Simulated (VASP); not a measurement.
# Ni (Fm-3m) in VASP: notebook

The runs below take Ni through single point, with r2SCAN.

Everything below comes from runs of VASP 6.6.1. Logs are shortened: lines on timing, memory, paths and dates and some standing lists are left out, and cuts for length are marked.

## (1) The cell of the first run

The structure is cubic, space group Fm-3m (No. 225). The conventional cell has a = 3.542 Å, b = 3.542 Å, c = 3.542 Å, α = 90.00°, β = 90.00°, γ = 90.00°. Within 3.3 Å of Ni (site symmetry m-3m) lie 12 Ni at 2.50 Å.

## (2) Single point, r2SCAN

POSCAR reads:

```
Ni
1.0
    0.0000000000      1.7710500000      1.7710500000
    1.7710500000      0.0000000000      1.7710500000
    1.7710500000      1.7710500000      0.0000000000
Ni
1
Direct
    0.0000000000      0.0000000000      0.0000000000
```

INCAR.step1 reads:

```
PREC = Accurate ; ENCUT = 520
ISMEAR = 0 ; SIGMA = 0.05
LREAL = False ; LASPH = True
NELM = 100 ; NBANDS = 11
GGA = PE ; ALGO = Normal
EDIFF = 1E-4 ; LWAVE = True
LCHARG = False
```

INCAR.step2 reads:

```
PREC = Accurate ; ENCUT = 520
EDIFF = 1E-6 ; ISMEAR = 0
SIGMA = 0.05 ; LREAL = False
LASPH = True ; NELM = 100
ALGO = Normal ; ISIF = 2
LWAVE = False ; LCHARG = False
METAGGA = R2SCAN ; LMIXTAU = True
NBANDS = 11 ; ISTART = 1
```

KPOINTS reads:

```
Automatic mesh
0
Gamma
  13 13 13
```

Potentials or basis: VASP PAW PBE potentials, release 64 (Ni).

Started as:

```bash
$ cat potpaw_PBE.64/Ni/POTCAR > POTCAR
$ cp INCAR.step1 INCAR
$ mpirun -np 1 vasp_std > vasp.out
$ cp INCAR.step2 INCAR
$ mpirun -np 1 vasp_std > vasp.out
```

OUTCAR:

```text
PREC = Accurate
   ENCUT = 520
   EDIFF = 1E-6
   ISMEAR = 0
   LREAL = False
   LASPH = True
   NELM = 100
   ISIF = 2
   METAGGA = R2SCAN
   ISTART = 1

 ion  position               nearest neighbor table
   1  0.000  0.000  0.000-

  LATTYP: Found a face centered cubic cell.
 ALAT       =     3.5421000000

  Lattice vectors:

 A1 = (   0.0000000000,   1.7710500000,   1.7710500000)
 A2 = (   1.7710500000,   0.0000000000,   1.7710500000)
 A3 = (   1.7710500000,   1.7710500000,   0.0000000000)

Analysis of symmetry for initial positions (statically):
=====================================================================
 Subroutine PRICEL returns:
 Original cell was already a primitive cell.

 Routine SETGRP: Setting up the symmetry group for a
 face centered cubic supercell.

 Subroutine GETGRP returns: Found 48 space group operations
[... 9 lines left out ...]

 Routine SETGRP: Setting up the symmetry group for a
 face centered cubic supercell.

 Subroutine GETGRP returns: Found 48 space group operations
[... 11 lines left out ...]
                                     Primitive cell

  volume of cell :      11.1102

  direct lattice vectors                    reciprocal lattice vectors
     0.000000000  1.771050000  1.771050000    -0.282318399  0.282318399  0.282318399
     1.771050000  0.000000000  1.771050000     0.282318399 -0.282318399  0.282318399
     1.771050000  1.771050000  0.000000000     0.282318399  0.282318399 -0.282318399

  length of vectors
     2.504642930  2.504642930  2.504642930     0.488989810  0.488989810  0.488989810

  position of ions in fractional coordinates (direct lattice)
     0.000000000  0.000000000  0.000000000

  ion indices of the primitive-cell ions
   primitive index   ion index
                 1           1

----------------------------------------------------------------------------------------

 KPOINTS: Automatic mesh

Automatic generation of k-mesh.
 Grid dimensions read from file:
 generate k-points for:   13   13   13

 Generating k-lattice:

  Cartesian coordinates                     Fractional coordinates (reciprocal lattice)
    -0.021716800  0.021716800  0.021716800     0.076923077  0.000000000  0.000000000
     0.021716800 -0.021716800  0.021716800     0.000000000  0.076923077  0.000000000
     0.021716800  0.021716800 -0.021716800     0.000000000  0.000000000  0.076923077

  Length of vectors
     0.037614601  0.037614601  0.037614601

  Shift w.r.t. Gamma in fractional coordinates (k-lattice)
     0.000000000  0.000000000  0.000000000

 Subroutine IBZKPT returns following result:
 ===========================================

 Found     84 irreducible k-points:

 Following reciprocal coordinates:
            Coordinates               Weight
  0.000000  0.000000  0.000000      1.000000
  0.076923  0.000000  0.000000      8.000000
  0.153846  0.000000  0.000000      8.000000
  0.230769  0.000000  0.000000      8.000000
  0.307692  0.000000  0.000000      8.000000
  0.384615  0.000000  0.000000      8.000000
[... 16 lines left out ...]
  0.384615  0.153846  0.000000     24.000000
  0.461538  0.153846  0.000000     24.000000
 [... further k-points ...]
   k-points           NKPTS =     84   k-points in BZ     NKDIM =     84   number of bands    NBANDS=     11
   number of dos      NEDOS =    301   number of ions     NIONS =      1
   total plane-waves  NPLWV =   8000
   dimension x,y,z NGX =    20 NGY =   20 NGZ =   20
   dimension x,y,z NGXF=    40 NGYF=   40 NGZF=   40
   ions per type =               1
   NGX,Y,Z   is equivalent  to a cutoff of  13.28, 13.28, 13.28 a.u.
   NGXF,Y,Z  is equivalent  to a cutoff of  26.55, 26.55, 26.55 a.u.
 SYSTEM =  unknown system
   PREC   = accura    normal or accurate (medium, high low for compatibility)
   ISTART =      1    job   : 0-new  1-cont  2-samecut
   ICHARG =      0    charge: 1-file 2-atom 10-const
   ISPIN  =      1    spin polarized calculation?
   LNONCOLLINEAR =      F non collinear calculations
   LSORBIT =      F    spin-orbit coupling
   LASPH  =      T    aspherical Exc in radial PAW
   ENCUT  =  520.0 eV  38.22 Ry    6.18 a.u.   4.66  4.66  4.66*2*pi/ulx,y,z
   NELM   =    100;   NELMIN=  2; NELMDL=  0     # of ELM steps
   EDIFF  = 0.1E-05   stopping-criterion for ELM
   LREAL  =      F    real-space projection
   EDIFFG = 0.1E-04   stopping-criterion for IOM
   NSW    =      0    number of steps for IOM
   IBRION =     -1    ionic relax: 0-MD 1-quasi-New 2-CG
   NFREE  =      0    steps in history (QN), initial steepest desc. (CG)
   ISIF   =      2    stress and relaxation
   ISYM   =      2    0-nonsym 1-usesym 2-fastsym
   POTIM  = 0.5000    time-step for ionic-motion
   TEBEG  =    0.0;   TEEND  =   0.0 temperature during run
   PSTRESS=    0.0 pullay stress
   NELECT =      10.0000    total number of electrons
   NUPDOWN=      -1.0000    fix difference up-down
   EMIN   =  10.00;   EMAX   =-10.00  energy-range for DOS
   EFERMI =   0.00;   METHOD = LEGACY
   ISMEAR =     0;   SIGMA  =   0.05  broadening in eV -4-tet -1-fermi 0-gaus
   EFERMI_NEDOS =   21; number of points for ismear=-14 and -15
   IALGO  =     38    algorithm
   IMIX   =      4    mixing-type and parameters
     AMIX     =   0.40;   BMIX     =  1.00
     AMIX_MAG =   1.60;   BMIX_MAG =  1.00
  volume/ion in A,a.u.               =      11.11        74.98
  Fermi-wavevector in a.u.,A,eV,Ry     =   1.580644  2.986984 33.993269  2.498435
  Thomas-Fermi vector in A             =   2.680840
   LORBIT       =      0    0 simple, 1 ext, 2 COOP (PROOUT), +10 PAW based schemes
   METAGGA = R2SCAN    functional components
   LHFCALC =     F    Hartree Fock is set to
   AEXX    =    0.0000 exact exchange contribution
   IVDW    =     0    specifies the selected vdW correction
   LEPSILON=     F    determine dielectric tensor
   LRPA    =     F    only Hartree local field effects (RPA)
 non-spin polarized calculation
 Gauss-broadening in eV      SIGMA  =   0.05
  energy-cutoff  :      520.00
  volume of cell :       11.11
 maximum number of plane-waves:       310
   NGX =  9   NGY =  9   NGZ =  9

 number of electron      10.0000009 magnetization

 Free energy of the ion-electron system (eV)
  ---------------------------------------------------
  ext. energy  EPLUGINS =         0.00000000
  ---------------------------------------------------
  free energy    TOTEN  =       -11.79614869 eV

  energy without entropy =      -11.79144232  energy(sigma->0) =      -11.79379550

 E-fermi :   8.6806     XC(G=0): -14.2069

 val. band max:        8.6699012623   @ k =   0.4615   0.1538   0.0000
 cond. band min:       8.6917652622   @ k =  -0.3077   0.3846   0.1538
 fundamental gap:      0.0218639999
 Fermi energy:         8.6805833814

 k-point     1 :       0.0000    0.0000    0.0000
  band No.  band energies     occupation
      1      -0.3241      2.00000
      2       6.8704      2.00000
      3       6.8704      2.00000
      4       6.8704      2.00000
      5       7.8708      2.00000
      6       7.8708      2.00000
      7      33.2451      0.00000
      8      37.4048      0.00000
      9      37.4048      0.00000
     10      37.4048      0.00000
     11      40.0941      0.00000

 k-point     2 :       0.0769    0.0000    0.0000
  band No.  band energies     occupation
      1      -0.0876      2.00000
      2       6.8071      2.00000
      3       6.9214      2.00000
      4       6.9214      2.00000
      5       7.8501      2.00000
      6       7.8501      2.00000
      7      32.3109      0.00000
      8      35.0959      0.00000
      9      36.8181      0.00000
     10      36.8181      0.00000
     11      40.9498      0.00000

 k-point     3 :       0.1538    0.0000    0.0000
  band No.  band energies     occupation
      1       0.6029      2.00000
      2       6.6502      2.00000
      3       7.0282      2.00000
      4       7.0282      2.00000
      5       7.8324      2.00000
      6       7.8324      2.00000
      7      28.7678      0.00000
      8      34.1601      0.00000
      9      35.9231      0.00000
     10      35.9232      0.00000
     11      41.5213      0.00000

 k-point     4 :       0.2308    0.0000    0.0000
  band No.  band energies     occupation
      1       1.6741      2.00000
      2       6.5011      2.00000
      3       7.0598      2.00000
      4       7.0598      2.00000
      5       7.9401      2.00000
      6       7.9401      2.00000
      7      24.7290      0.00000
      8      33.5616      0.00000
      9      35.2095      0.00000
     10      35.2095      0.00000
     11      41.2295      0.00000

 k-point     5 :       0.3077    0.0000    0.0000
  band No.  band energies     occupation
      1       2.9220      2.00000
      2       6.5701      2.00000
      3       6.9721      2.00000
      4       6.9721      2.00000
      5       8.1943      2.00000
      6       8.1943      2.00000
      7      20.9271      0.00000
      8      32.8284      0.00000
      9      34.7384      0.00000
     10      34.7384      0.00000
     11      39.4378      0.00000

 k-point     6 :       0.3846    0.0000    0.0000
  band No.  band energies     occupation
      1       3.8761      2.00000
      2       6.8579      2.00000
      3       6.8579      2.00000
      4       7.2364      2.00000
      5       8.4624      2.00000
      6       8.4624      2.00000
      7      17.5996      0.00000
      8      32.1769      0.00000
      9      34.4951      0.00000
     10      34.4952      0.00000
     11      37.9958      0.00000

 k-point     7 :       0.4615    0.0000    0.0000
  band No.  band energies     occupation
      1       4.2352      2.00000
      2       6.7863      2.00000
      3       6.7863      2.00000
      4       8.3444      2.00000
      5       8.6276      1.86574
      6       8.6277      1.86559
      7      15.2657      0.00000
      8      31.8052      0.00000
      9      34.4208      0.00000
     10      34.4209      0.00000
     11      37.1902      0.00000

 k-point     8 :       0.0769    0.0769    0.0000
  band No.  band energies     occupation
      1      -0.0091      2.00000
      2       6.7557      2.00000
      3       6.9573      2.00000
      4       6.9573      2.00000
      5       7.7696      2.00000
      6       7.9103      2.00000
      7      32.5824      0.00000
      8      35.1989      0.00000
      9      35.1989      0.00000
     10      36.0063      0.00000
     11      41.4458      0.00000
[... 141 lines left out ...]
 k-point    19 :      -0.0769    0.0769    0.0000
  band No.  band energies     occupation
      1       0.3004      2.00000
      2       6.6957      2.00000
      3       6.9978      2.00000
      4       7.0088      2.00000
      5       7.7471      2.00000
      6       7.9066      2.00000
      7      31.0506      0.00000
      8      32.5565      0.00000
      9      36.0773      0.00000
     10      38.2579      0.00000
     11      40.1497      0.00000

 k-point    20 :       0.1538    0.1538    0.0000
  band No.  band energies     occupation
      1       0.9040      2.00000
      2       6.4436      2.00000
      3       7.2109      2.00000
      4       7.2109      2.00000
      5       7.5091      2.00000
      6       8.0203      2.00000
      7      31.4021      0.00000
      8      32.1992      0.00000
      9      32.1992      0.00000
     10      33.5502      0.00000
     11      39.7003      0.00000

 k-point    21 :       0.2308    0.1538    0.0000
  band No.  band energies     occupation
      1       1.6897      2.00000
      2       6.2459      2.00000
      3       7.1851      2.00000
      4       7.3514      2.00000
      5       7.6038      2.00000
      6       8.1182      2.00000
      7      28.0030      0.00000
      8      30.9451      0.00000
      9      31.6334      0.00000
     10      33.8027      0.00000
     11      38.1743      0.00000

 k-point    22 :       0.3077    0.1538    0.0000
  band No.  band energies     occupation
      1       2.7777      2.00000
      2       6.0936      2.00000
      3       6.9441      2.00000
      4       7.3689      2.00000
      5       8.0767      2.00000
      6       8.3152      2.00000
      7      24.0174      0.00000
      8      30.1350      0.00000
      9      30.7077      0.00000
     10      33.3719      0.00000
     11      39.3976      0.00000

 k-point    23 :       0.3846    0.1538    0.0000
  band No.  band energies     occupation
      1       3.8927      2.00000
      2       6.1026      2.00000
      3       6.7465      2.00000
      4       7.2829      2.00000
      5       8.5411      1.99992
      6       8.8180      0.00010
      7      20.3114      0.00000
      8      29.4797      0.00000
      9      29.8099      0.00000
     10      32.5658      0.00000
     11      42.2196      0.00000

 k-point    24 :       0.4615    0.1538    0.0000
  band No.  band energies     occupation
      1       4.5706      2.00000
      2       6.2578      2.00000
      3       6.7994      2.00000
      4       7.1763      2.00000
      5       8.6699      1.23745
      6       9.9525      0.00000
      7      17.1021      0.00000
      8      28.1993      0.00000
      9      30.0152      0.00000
     10      32.1603      0.00000
     11      42.3637      0.00000

 [... further k-points ...]
[... 5 lines left out ...]
  --------------------------------------------------------------------------------------
  -------------------------------------------------------------------------------------
  Total       -0.8769677     -0.8769677     -0.8769677      0.0000000      0.0000000      0.0000000
  in kB     -126.4653957   -126.4653957   -126.4653957      0.0000000      0.0000000      0.0000000
  external PRESSURE =    -126.4653957 kB  Pullay stress =       0.0000000 kB

 VOLUME and BASIS-vectors are now :
 -----------------------------------------------------------------------------
  energy-cutoff  :      520.00
  volume of cell :       11.11
      direct lattice vectors                 reciprocal lattice vectors
     0.000000000  1.771050000  1.771050000    -0.282318399  0.282318399  0.282318399
     1.771050000  0.000000000  1.771050000     0.282318399 -0.282318399  0.282318399
     1.771050000  1.771050000  0.000000000     0.282318399  0.282318399 -0.282318399

 POSITION                                       TOTAL-FORCE (eV/Angst)
 -----------------------------------------------------------------------------------
      0.00000      0.00000      0.00000         0.000000     -0.000000      0.000000
 -----------------------------------------------------------------------------------
    total drift:                                0.000000      0.000000      0.000000

  FREE ENERGIE OF THE ION-ELECTRON SYSTEM (eV)
  ---------------------------------------------------
  free  energy   TOTEN  =       -11.7961486854 eV

  energy  without entropy=      -11.7914423178  energy(sigma->0) =      -11.79379550
```

Wall time 25 s (1 thread of Intel Xeon 6975P-C (Granite Rapids), shared host); peak memory 0.13 GiB.

Results:

```
Free energy            : -11.7961 eV
Pressure               : -12.6 GPa
Band gap on the k mesh : zero (band 5 reaches 8.84 eV, above the bottom of band 6 at 7.83 eV)
```

Caveat: the PAW data sets were made with another functional, which shifts forces and pressure a little; the run has no spin polarisation. Spin polarisation is off, so any magnetic state and its effect on volume and gap are missing.

(Part 1 of 2 ends here.)
